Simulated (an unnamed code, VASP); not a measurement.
## Two plane-wave programs on Mg2SO

INCAR

```
SYSTEM = Mg2SO
PREC = Accurate
ENCUT = 600
EDIFF = 1E-6
ISMEAR = 0
SIGMA = 0.01
LREAL = .FALSE.
LASPH = .TRUE.
NELM = 120
ALGO = Normal
ISIF = 2
LWAVE = .FALSE.
LCHARG = .FALSE.
NBANDS = 16
GGA_COMPAT = .FALSE.
```

File KPOINTS:

```
Automatic mesh
0
G
  6 6 2
  0 0 0
```

POSCAR

```
Mg2SO
1.0
    3.6271708449      0.0000000000      0.0000000000
   -1.8135854225      3.1412220956      0.0000000000
    0.0000000000      0.0000000000      5.9229709337
O S Mg
1 1 2
Direct
    0.6666666667      0.3333333333     -0.0001401527
    0.3333333333      0.6666666667      0.4966184832
    0.6666666667      0.3333333333      0.6701691248
    0.3333333333      0.6666666667      0.0833525446
```

Input for the unnamed code:

```yaml
crystal:
  lattice:
    - [3.6271708449, 0.0, 0.0]
    - [-1.8135854225, 3.1412220956, 0.0]
    - [0.0, 0.0, 5.9229709337]
  atoms:
    - { symbol: O, position: [0.6666666667, 0.3333333333, -0.0001401527] }
    - { symbol: S, position: [0.3333333333, 0.6666666667, 0.4966184832] }
    - { symbol: Mg, position: [0.6666666667, 0.3333333333, 0.6701691248] }
    - { symbol: Mg, position: [0.3333333333, 0.6666666667, 0.0833525446] }
kpoints:
  mp_grid: { grid: [6, 6, 2] }
hamiltonian:
  xc: lda
scf:
  occupations: { method: fixed }
output:
  optics:
    e_range: [0, 20]
    de: 0.1
    sigma: 0.05
    scissors: 0.3
    scheme: gaussian
    bands: auto
```

Alike in both runs: task single point; functional LDA; k mesh 6 × 6 × 2; no spin polarisation.

|  | VASP | unnamed code |
| --- | --- | --- |
| version | VASP 6.6.1 | unnamed code |
| potentials or method | VASP PAW LDA potentials, release 64 (O, S, Mg) | plane waves, PAW |
| plane-wave cutoff (eV) | 600 | 420 |
| occupations | gaussian, width 0.01 eV | fixed |
| valence electrons in the cell | 16 | 32 |

|  | VASP | unnamed code | unnamed code less VASP |
| --- | --- | --- | --- |
| gap on the k mesh at the Fermi level (eV) | 1.36 | 1.36 | 0.000 |

LDA's correlation is that of Perdew and Zunger in VASP and of Perdew and Wang (1992) in the unnamed code. VASP's potentials hold 16 valence electrons a cell and the unnamed code's 32, so a difference there can come from the potentials and not from the codes.

The k mesh is coarse, so the values compare programs but aren't converged.

Cost of the runs:

|  | unnamed code | VASP |
| --- | --- | --- |
| wall time | 36 s | not given |
| run on | 4 threads | 1 core |
| processor | Arm Neoverse V1 | Intel Xeon 8259CL |
| launch command | `dft run input.yaml --threads 4 --pin off --max-ram 3686MiB --backend cpu --events-out ev --progress --plain --runs-dir out` | `mpirun -np 1 vasp_std > vasp.out` |

Each run was timed once on a host shared with other jobs, which can slow it. A time includes anything else that the run computed. The unnamed code was a development build.
